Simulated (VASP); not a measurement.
A run of VASP 6.6.1 is set up as follows.

Contents of POSCAR:

```
NaHF2
1.0
    1.7570982183      1.0144611293      4.6321605839
   -1.7570982183      1.0144611293      4.6321605839
    0.0000000000     -2.0289222587      4.6321605839
Na H F
1 1 2
Direct
    0.0000000000      0.0000000000      0.0000000000
    0.5000000000      0.5000000000      0.5000000000
    0.5825210716      0.5825210716      0.5825210716
    0.4174789284      0.4174789284      0.4174789284
```

INCAR.step1

```
SYSTEM = NaHF2
PREC     = Accurate       ! precision mode
ENCUT    = 970            ! plane-wave cutoff, eV
ISMEAR   = 0              ! smearing method
SIGMA    = 0.02           ! smearing width, eV
LREAL    = .FALSE.        ! projectors in reciprocal space
LASPH    = .TRUE.         ! aspherical terms in the spheres
NELM     = 120            ! most SCF steps
GGA      = PE             ! functional
ALGO     = Normal         ! electronic algorithm
EDIFF    = 1E-5           ! SCF threshold, eV
LWAVE    = .TRUE.         ! write WAVECAR
LCHARG   = .FALSE.        ! write CHGCAR
GGA_COMPAT= .FALSE.      
IBRION   = 2              ! ionic algorithm
ISIF     = 3              ! what is computed and relaxed
EDIFFG   = -0.005         ! ionic threshold
NELMIN   = 4            
NSW      = 100            ! ionic steps
```

File INCAR.step2:

```
SYSTEM = NaHF2
PREC     = Accurate       ! precision mode
ENCUT    = 970            ! plane-wave cutoff, eV
EDIFF    = 1E-7           ! SCF threshold, eV
ISMEAR   = 0              ! smearing method
SIGMA    = 0.02           ! smearing width, eV
LREAL    = .FALSE.        ! projectors in reciprocal space
LASPH    = .TRUE.         ! aspherical terms in the spheres
NELM     = 120            ! most SCF steps
ALGO     = Normal         ! electronic algorithm
ISIF     = 3              ! what is computed and relaxed
LWAVE    = .FALSE.        ! write WAVECAR
LCHARG   = .FALSE.        ! write CHGCAR
METAGGA  = R2SCAN         ! meta-GGA
LMIXTAU  = .TRUE.       
IBRION   = 2              ! ionic algorithm
NSW      = 70             ! ionic steps
EDIFFG   = -0.02          ! ionic threshold
ISTART   = 1            
GGA_COMPAT= .FALSE.      
NELMIN   = 4
```

KPOINTS

```
Automatic mesh
0
G
  9 9 9
  0 0 0
```

Potentials or basis: VASP PAW PBE potentials, release 64 (Na_sv, H, F).

Run with:

```sh
$ cat potpaw_PBE.64/Na_sv/POTCAR potpaw_PBE.64/H/POTCAR potpaw_PBE.64/F/POTCAR > POTCAR
$ cp INCAR.step1 INCAR
$ mpirun -np 1 vasp_std > vasp.out
$ cp INCAR.step2 INCAR
$ mpirun -np 1 vasp_std > vasp.out
```

(1) Predict the band gap on the k mesh.

(2) What does it give for the space group after relaxing (to 0.1 Å)?

Answers

(1) 7.82 eV (least direct gap 7.91 eV).

(2) R-3m (No. 166).

Time and hardware: the r2SCAN cell relaxation behind this (4 atoms in its input) took 2.1 h (wall time) on one MPI rank of Intel Xeon Platinum 8559C (Emerald Rapids). The host was shared with other jobs.
